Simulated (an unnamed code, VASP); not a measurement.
# One calculation of TiNi, two programs

File POSCAR:

```
TiNi
1.0
    2.9439574260      0.0000000000      0.0000000000
    0.0000000000      2.9439574260      0.0000000000
    0.0000000000      0.0000000000      2.9439574260
Ti Ni
1 1
Direct
    0.5000000000      0.5000000000      0.5000000000
    0.0000000000      0.0000000000      0.0000000000
```

File INCAR.step1:

```
SYSTEM = TiNi
PREC = Accurate ; ENCUT = 520
ISMEAR = 0 ; SIGMA = 0.1
LREAL = .False. ; LASPH = .True.
NELM = 60 ; NBANDS = 18
GGA = PE ; ALGO = Normal
EDIFF = 1E-4 ; LWAVE = .True.
LCHARG = .False.
```

File INCAR.step2:

```
SYSTEM = TiNi
PREC = Accurate ; ENCUT = 520
EDIFF = 1E-7 ; ISMEAR = 0
SIGMA = 0.1 ; LREAL = .False.
LASPH = .True. ; NELM = 60
ALGO = Normal ; ISIF = 2
LWAVE = .False. ; LCHARG = .False.
METAGGA = R2SCAN ; LMIXTAU = .True.
NBANDS = 18 ; ISTART = 1
```

Contents of KPOINTS:

```
regular mesh
0
Gamma
  18 18 18
  0 0 0
```

Input for the unnamed code:

```yaml
crystal:
  lattice:
    - [2.943957426, 0.0, 0.0]
    - [0.0, 2.943957426, 0.0]
    - [0.0, 0.0, 2.943957426]
  atoms:
    - { symbol: Ti, position: [0.5, 0.5, 0.5] }
    - { symbol: Ni, position: [0.0, 0.0, 0.0] }
basis:
  ecutwfc: 500
kpoints:
  mp_grid: { grid: [18, 18, 18] }
hamiltonian:
  xc: r2scan
scf:
  occupations: { method: gaussian, width: 0.1 }
output:
  forces: true
  stress: true
  eigenvalues: true
```

Change from the starting cell: equal strain along all axes, cell held, atoms relaxed: -1.5 %.

Alike in both runs: task single point; functional r2SCAN; k mesh 18 × 18 × 18; occupations gaussian, width 0.1 eV; no spin polarisation.

|  | VASP | unnamed code |
| --- | --- | --- |
| version | VASP 6.6.1 | unnamed code |
| potentials or method | VASP PAW PBE potentials, release 64 (Ti_sv, Ni), cutoff 520 eV | scalar-relativistic, plane waves, PAW |
| valence electrons in the cell | 22 | 30 |

```tsv
	VASP	unnamed code	unnamed code less VASP
gap on the k mesh at the Fermi level (eV)	none	none	-
pressure (GPa)	9.1	8.5	-0.57
```

VASP's potentials were made for PBE, not for r2SCAN. A gap of «none» marks a metal or a gap that the smearing closes. VASP's potentials hold 22 valence electrons a cell and the unnamed code's 30, so a difference there can come from the potentials and not from the codes.

Cost of the runs:

- unnamed code: 11 s of wall time on 1 thread of an Intel Xeon Platinum 8488C (Sapphire Rapids), started by `dft run input.yaml --threads 1 --pin off --max-ram 2560MiB --backend cpu --events-out ev --progress --plain --runs-dir out`.

Each run was timed once on a host shared with other jobs, which can slow it. A time includes anything else that the run computed. The unnamed code was a development build. These times show the scale of the cost.
